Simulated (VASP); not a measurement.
# Ba3Si (Pm-3m) in VASP: single point with PBE

Aim: the single point of Ba3Si with PBE.

All numbers are computed with VASP 6.6.1; they aren't measurements. Logs are shortened: lines on timing, memory, paths and dates and some standing lists are left out, and cuts for length are marked.

## (1) The cell of the first run

The structure is cubic, space group Pm-3m (No. 221). The conventional cell has a = 5.383 Å, b = 5.383 Å, c = 5.383 Å, α = 90.00°, β = 90.00°, γ = 90.00°. Ba (site symmetry 4/mmm) has 8 Ba at 3.81 Å and 4 Si at 3.81 Å within 5.0 Å. Within 5.0 Å of Si (site symmetry m-3m) lie 12 Ba at 3.81 Å.

## (2) Single point, PBE, non-collinear spin, zero start, spin-orbit coupling

The input, INCAR:

```
SYSTEM = Ba3Si
PREC     = Accurate       ! precision mode
ENCUT    = 520            ! plane-wave cutoff, eV
EDIFF    = 1E-6           ! SCF threshold, eV
ISMEAR   = 0              ! smearing method
SIGMA    = 0.05           ! smearing width, eV
LREAL    = .FALSE.        ! projectors in reciprocal space
LASPH    = .TRUE.         ! aspherical terms in the spheres
NELM     = 150            ! most SCF steps
ALGO     = Normal         ! electronic algorithm
ISIF     = 2              ! what is computed and relaxed
LWAVE    = .FALSE.        ! write WAVECAR
LCHARG   = .FALSE.        ! write CHGCAR
LNONCOLLINEAR= .TRUE.         ! non-collinear magnetism
MAGMOM   = 0 0 0 0 0 0 0 0 0 0 0 0 ! initial moments
LORBIT   = 11             ! projections on sites
LSORBIT  = .TRUE.         ! spin-orbit coupling
GGA_COMPAT= .FALSE.      
LORBMOM  = .TRUE.       
GGA      = PE             ! functional
NBANDS   = 48             ! bands
```

The input, KPOINTS:

```
regular mesh
0
G
  6 6 6
  0 0 0
```

The input, POSCAR:

```
Ba3Si
1.0
    5.3833561179      0.0000000000      0.0000000000
    0.0000000000      5.3833561179      0.0000000000
    0.0000000000      0.0000000000      5.3833561179
Ba Si
3 1
Direct
    0.0000000000      0.5000000000      0.5000000000
    0.5000000000      0.5000000000      0.0000000000
    0.5000000000      0.0000000000      0.5000000000
    0.0000000000      0.0000000000      0.0000000000
```

Potentials or basis: VASP PAW PBE potentials, release 64 (Ba_sv, Si).

On the command line:

```console
$ cat potpaw_PBE.64/Ba_sv/POTCAR potpaw_PBE.64/Si/POTCAR > POTCAR
$ mpirun -np 1 vasp_ncl > vasp.out
```

OUTCAR:

```text
SYSTEM = Ba3Si
   PREC = Accurate
   ENCUT = 520
   EDIFF = 1E-6
   ISMEAR = 0
   LREAL = .FALSE.
   LASPH = .TRUE.
   NELM = 150
   ISIF = 2
   LNONCOLLINEAR = .TRUE.
   LORBIT = 11
   LSORBIT = .TRUE.
   GGA = PE

 ion  position               nearest neighbor table
   1  0.000  0.500  0.500-   2 3.81   3 3.81   4 3.81   2 3.81   4 3.81   3 3.81   4 3.81   4 3.81
                             2 3.81   3 3.81   2 3.81   3 3.81
   2  0.500  0.500  0.000-   1 3.81   3 3.81   4 3.81   1 3.81   3 3.81   3 3.81   4 3.81   3 3.81
                             1 3.81   4 3.81   1 3.81   4 3.81
   3  0.500  0.000  0.500-   1 3.81   2 3.81   4 3.81   2 3.81   4 3.81   1 3.81   2 3.81   2 3.81
                             1 3.81   4 3.81   4 3.81   1 3.81
   4  0.000  0.000  0.000-   1 3.81   2 3.81   3 3.81   1 3.81   3 3.81   1 3.81   2 3.81   1 3.81
                             2 3.81   3 3.81   3 3.81   2 3.81

  LATTYP: Found a simple cubic cell.
 ALAT       =     5.3833561179

  Lattice vectors:

 A1 = (   5.3833561179,   0.0000000000,   0.0000000000)
 A2 = (   0.0000000000,   5.3833561179,   0.0000000000)
 A3 = (   0.0000000000,   0.0000000000,   5.3833561179)

Analysis of symmetry for initial positions (statically):
=====================================================================
 Subroutine PRICEL returns:
 Original cell was already a primitive cell.

 Routine SETGRP: Setting up the symmetry group for a
 simple cubic supercell.

 Subroutine GETGRP returns: Found 48 space group operations
 (whereof 48 operations were pure point group operations)
 out of a pool of 48 trial point group operations.

The static configuration has the point symmetry O_h .

Analysis of symmetry for dynamics (positions and initial velocities):
=====================================================================
 Subroutine PRICEL returns:
 Original cell was already a primitive cell.

 Routine SETGRP: Setting up the symmetry group for a
 simple cubic supercell.

 Subroutine GETGRP returns: Found 48 space group operations
 (whereof 48 operations were pure point group operations)
 out of a pool of 48 trial point group operations.

The dynamic configuration has the point symmetry O_h .

Analysis of structural, dynamic, and magnetic symmetry:
=====================================================================
 Subroutine PRICEL returns:
 Original cell was already a primitive cell.

 Routine SETGRP: Setting up the symmetry group for a
 simple cubic supercell.

 Subroutine GETGRP returns: Found 48 space group operations
 (whereof 48 operations were pure point group operations)
 out of a pool of 48 trial point group operations.

The overall configuration has the point symmetry O_h .

 Subroutine INISYM returns: Found 48 space group operations
 (whereof 48 operations are pure point group operations),
 and found     1 'primitive' translations

[... 1167 lines left out ...]

 orbital moment (x)

 # of ion     p       d       tot
 ----------------------------------------
  1         0.000   0.000   0.000
  2         0.000  -0.000  -0.000
  3        -0.000  -0.000  -0.000
  4         0.000   0.000   0.000
 ----------------------------------------
           -0.000  -0.000  -0.000

 orbital moment (y)

 # of ion     p       d       tot
 ----------------------------------------
  1        -0.000  -0.000  -0.000
  2         0.000   0.000   0.000
  3         0.000   0.000   0.000
  4         0.000   0.000   0.000
 ----------------------------------------
           -0.000   0.000   0.000

 orbital moment (z)

 # of ion     p       d       tot
 ----------------------------------------
  1         0.000   0.000   0.000
  2         0.000   0.000   0.000
  3        -0.000   0.000  -0.000
  4         0.000   0.000   0.000
 ----------------------------------------
            0.000   0.000   0.000

 Spin-Orbit-Coupling matrix elements

 Ion:    1  E_soc:     -0.4004771
 l=   1
     0.0000000    -0.0661811    -0.0666551
    -0.0661811     0.0000000    -0.0666551
    -0.0666551    -0.0666551     0.0000000
 l=   2
     0.0000000    -0.0000412     0.0000000    -0.0000556    -0.0001606
    -0.0000412     0.0000000    -0.0002160    -0.0000412    -0.0000720
     0.0000000    -0.0002160     0.0000000    -0.0001006     0.0000000
    -0.0000556    -0.0000412    -0.0001006     0.0000000    -0.0000600
    -0.0001606    -0.0000720     0.0000000    -0.0000600     0.0000000
 l=   3
     0.0000000     0.0000000     0.0000000     0.0000000     0.0000000     0.0000000     0.0000000
     0.0000000     0.0000000     0.0000000     0.0000000     0.0000000     0.0000000     0.0000000
     0.0000000     0.0000000     0.0000000     0.0000000     0.0000000     0.0000000     0.0000000
     0.0000000     0.0000000     0.0000000     0.0000000     0.0000000     0.0000000     0.0000000
[... 49 lines left out ...]
 l=   2
     0.0000000     0.0000000     0.0000000     0.0000000     0.0000000
     0.0000000     0.0000000     0.0000000     0.0000000     0.0000000
     0.0000000     0.0000000     0.0000000     0.0000000     0.0000000
     0.0000000     0.0000000     0.0000000     0.0000000     0.0000000
     0.0000000     0.0000000     0.0000000     0.0000000     0.0000000
 l=   3
     0.0000000     0.0000000     0.0000000     0.0000000     0.0000000     0.0000000     0.0000000
     0.0000000     0.0000000     0.0000000     0.0000000     0.0000000     0.0000000     0.0000000
     0.0000000     0.0000000     0.0000000     0.0000000     0.0000000     0.0000000     0.0000000
     0.0000000     0.0000000     0.0000000     0.0000000     0.0000000     0.0000000     0.0000000
     0.0000000     0.0000000     0.0000000     0.0000000     0.0000000     0.0000000     0.0000000
     0.0000000     0.0000000     0.0000000     0.0000000     0.0000000     0.0000000     0.0000000
     0.0000000     0.0000000     0.0000000     0.0000000     0.0000000     0.0000000     0.0000000

 total charge

# of ion       s       p       d       tot
------------------------------------------
    1        2.048   5.539   0.418   8.006
    2        2.048   5.539   0.418   8.006
    3        2.048   5.539   0.418   8.006
    4        0.788   0.749   0.000   1.537
--------------------------------------------------
tot          6.933  17.366   1.254  25.554

 magnetization (x)

# of ion       s       p       d       tot
------------------------------------------
    1        0.000   0.000  -0.000  -0.000
    2        0.000   0.000  -0.000  -0.000
    3        0.000   0.000   0.000   0.000
    4       -0.000   0.000   0.000  -0.000
--------------------------------------------------
tot          0.000   0.000  -0.000  -0.000

 magnetization (y)

# of ion       s       p       d       tot
------------------------------------------
    1        0.000   0.000   0.000   0.000
    2       -0.000   0.000   0.000   0.000
    3       -0.000   0.000   0.000  -0.000
    4        0.000   0.000   0.000   0.000
--------------------------------------------------
tot         -0.000   0.000   0.000   0.000

 magnetization (z)

# of ion       s       p       d       tot
------------------------------------------
    1        0.000   0.000   0.000   0.000
    2       -0.000   0.000   0.000   0.000
    3       -0.000   0.000  -0.000  -0.000
    4       -0.000   0.000   0.000  -0.000
--------------------------------------------------
tot         -0.000   0.000   0.000   0.000
```

OSZICAR:

```text
N       E                     dE             d eps       ncg     rms          rms(c)
DAV:   1     0.243985177583E+03    0.24399E+03   -0.14161E+04  1920   0.120E+03
DAV:   2     0.457950070686E+01   -0.23941E+03   -0.23322E+03  2736   0.239E+02
DAV:   3    -0.115534822318E+02   -0.16133E+02   -0.15771E+02  2600   0.630E+01
DAV:   4    -0.119975118557E+02   -0.44403E+00   -0.44145E+00  2856   0.858E+00
DAV:   5    -0.120078044596E+02   -0.10293E-01   -0.10285E-01  2536   0.121E+00    0.549E+00
DAV:   6    -0.117631890011E+02    0.24462E+00   -0.70796E-01  2264   0.261E+00    0.339E+00
DAV:   7    -0.117358245439E+02    0.27364E-01   -0.14893E-01  2504   0.170E+00    0.110E+00
DAV:   8    -0.117351262343E+02    0.69831E-03   -0.13285E-02  2464   0.678E-01    0.237E-01
DAV:   9    -0.117355911508E+02   -0.46492E-03   -0.11322E-03  2536   0.180E-01    0.149E-01
DAV:  10    -0.117357672019E+02   -0.17605E-03   -0.15505E-04  2376   0.809E-02    0.667E-02
DAV:  11    -0.117358177143E+02   -0.50512E-04   -0.69691E-05  2448   0.473E-02    0.162E-02
DAV:  12    -0.117358225170E+02   -0.48027E-05   -0.10670E-05  2392   0.186E-02    0.401E-03
DAV:  13    -0.117358206590E+02    0.18580E-05   -0.25206E-06  1984   0.641E-03    0.135E-03
DAV:  14    -0.117358204828E+02    0.17620E-06   -0.52919E-07  1544   0.240E-03
   1 F= -.11735820E+02 E0= -.11733159E+02  d E =-.532211E-02  mag=     0.0000     0.0000    -0.0000
```

Wall time 6.5 min (1 thread of Intel Xeon 8481C, shared host); peak memory 0.61 GiB.

What came out:

* Free energy: -11.7358 eV
* Pressure: 0.4 GPa
* Net moment: 0.00 μB per cell
* Valence electrons inside the program's atomic spheres: Ba 8.01; Si 1.54

Moments on the atoms (μB; x, y, z):
```
Ba  0.00 0.00 0.00
Ba  0.00 0.00 0.00
Ba  0.00 0.00 0.00
Si  0.00 0.00 0.00
```
